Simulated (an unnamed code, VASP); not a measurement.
Two plane-wave programs on Ru

INCAR

```
PREC = Accurate
ENCUT = 520
EDIFF = 1E-6
ISMEAR = 0
SIGMA = 0.1
LREAL = F
LASPH = T
NELM = 60
ALGO = Normal
ISIF = 2
LWAVE = F
LCHARG = F
GGA = PE
NBANDS = 28
```

Contents of KPOINTS:

```
regular mesh
0
Gamma
  9 9 9
```

The input POSCAR:

```
Ru
1.0
    1.4130400140      0.8158190324      6.8291337230
   -1.4130400140      0.8158190324      6.8291337230
    0.0000000000     -1.6316380650      6.8291337230
Ru
3
Direct
    0.0000000000      0.0000000000      0.0000000000
    0.2222200000      0.2222200000      0.2222200000
    0.7777800000      0.7777800000      0.7777800000
```

Input for the unnamed code:

```yaml
crystal:
  lattice:
    - [1.413040014, 0.8158190324, 6.829133723]
    - [-1.413040014, 0.8158190324, 6.829133723]
    - [0.0, -1.631638065, 6.829133723]
  atoms:
    - { symbol: Ru, position: [0.0, 0.0, 0.0] }
    - { symbol: Ru, position: [0.22222, 0.22222, 0.22222] }
    - { symbol: Ru, position: [0.77778, 0.77778, 0.77778] }
basis:
  ecutwfc: 420
kpoints:
  mp_grid: { grid: [9, 9, 9] }
hamiltonian:
  xc: pbe
scf:
  occupations: { method: gaussian, width: 0.1 }
  lower_state_search: "off"
output:
  forces: true
  stress: true
  eigenvalues: true
```

Alike in both runs: task single point; functional PBE; k mesh 9 × 9 × 9; occupations gaussian, width 0.1 eV; no spin polarisation.

|  | VASP | unnamed code |
| --- | --- | --- |
| version | VASP 6.6.1 | unnamed code |
| potentials or method | VASP PAW PBE potentials, release 64 (Ru_pv) | scalar-relativistic, plane waves, PAW |
| plane-wave cutoff (eV) | 520 | 420 |
| valence electrons in the cell | 42 | 48 |

|  | VASP | unnamed code | unnamed code less VASP |
| --- | --- | --- | --- |
| gap on the k mesh at the Fermi level (eV) | none | none | - |
| rms of the force components (eV/Å) | 0.216 | 0.217 | +0.0009 |

Atom by atom the forces differ by 0.001 eV/Å (rms over components). A gap of «none» marks a metal or a gap that the smearing closes. VASP's potentials hold 42 valence electrons a cell and the unnamed code's 48, so a difference there can come from the potentials and not from the codes.
